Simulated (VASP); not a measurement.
Crystal: HfSi2N4.

```
Hf Si N
1.0
     2.89041    0.08933    0.04287
    -0.13855    4.72949    0.02022
    -0.07063   -1.55453    4.94375
Hf Si N
1 2 4
Direct
  0.51978 0.01914 0.51679
  0.97067 0.00671 0.00057
  0.50486 0.50461 0.98524
  0.48667 0.76244 0.79729
  0.02694 0.26189 0.78542
  0.00685 0.74707 0.21171
  0.51006 0.24989 0.20452
```

```yaml
Program: VASP 6.6.1
Task: relaxation of cell and atoms
Functional: PBEsol
Potentials_or_basis: VASP PAW PBE potentials, release 64 (Hf_pv, Si, N)
Cutoff: 600 eV
k_mesh: 6 × 4 × 4
Occupations: fermi-dirac, width 0.05 eV
Spin: no spin polarisation
```

At the start: pressure 1.3 GPa; volume 9.68 Å³/atom.

Q: Where does the relaxation end?

A: Over 26 steps the energy falls by 71.1 meV/atom and the volume is 9.75 Å³/atom (+0.7 %); space group P1 (No. 1, to 0.1 Å) before, P2/m (No. 10, to 0.1 Å).

The path:
```tsv
step	energy change (eV)	largest force (eV/Å)	pressure (GPa)	volume (Å³)
1	0.0000	3.4784	1.30	67.76
2	0.1543	5.1304	0.91	68.51
3	-0.3605	1.6001	-0.44	68.10
4	-0.4697	0.4146	1.21	67.96
5	-0.4700	0.4398	1.33	67.95
6	-0.4887	0.1727	-1.57	68.64
7	-0.4888	0.1608	-1.37	68.59
8	-0.4945	0.1335	0.77	68.09
9	-0.4946	0.1270	0.48	68.15
10	-0.4964	0.0739	-0.03	68.27
11	-0.4964	0.0798	-0.05	68.28
12	-0.4968	0.0510	-0.03	68.28
13	-0.4968	0.0392	-0.04	68.28
14	-0.4970	0.0269	0.05	68.26
15	-0.4970	0.0280	0.07	68.25
16	-0.4971	0.0234	-0.06	68.28
17	-0.4971	0.0290	-0.09	68.29
18	-0.4972	0.0196	0.00	68.26
19	-0.4972	0.0212	0.06	68.25
20	-0.4972	0.0140	0.00	68.26
21	-0.4972	0.0172	-0.03	68.26
22	-0.4973	0.0154	0.01	68.25
23	-0.4973	0.0251	0.03	68.25
24	-0.4974	0.0176	0.00	68.25
25	-0.4974	0.0171	0.00	68.25
26	-0.4974	0.0058	-0.01	68.26
```

Final structure:
```cif
data_structure
_symmetry_space_group_name_H-M 'P 1'
_symmetry_Int_Tables_number 1
_cell_length_a 2.9211
_cell_length_b 4.7067
_cell_length_c 5.1559
_cell_angle_alpha 105.649
_cell_angle_beta 90.003
_cell_angle_gamma 90.000
_cell_volume 68.26
loop_
_atom_site_label
_atom_site_type_symbol
_atom_site_fract_x
_atom_site_fract_y
_atom_site_fract_z
_atom_site_occupancy
Hf1 Hf 0.50385 0.00749 0.50019 1
Si1 Si 0.00359 0.00736 0.00016 1
Si2 Si 0.50363 0.50743 0.00031 1
N1 N 0.50366 0.77828 0.80816 1
N2 N 0.00371 0.26715 0.78094 1
N3 N 0.00374 0.74758 0.21950 1
N4 N 0.50365 0.23644 0.19228 1
```

Caveat: the k points lie up to 0.36 Å⁻¹ apart in the final cell; the PAW data sets were made with another functional, which shifts forces and pressure a little.

Run time: the PBEsol cell relaxation behind this (7 atoms in its input) took 19 min on one MPI rank of virtual AMD Turin. Launch command: `mpirun -np 1 vasp_std > vasp.out`. The host was shared, so the time is rough.
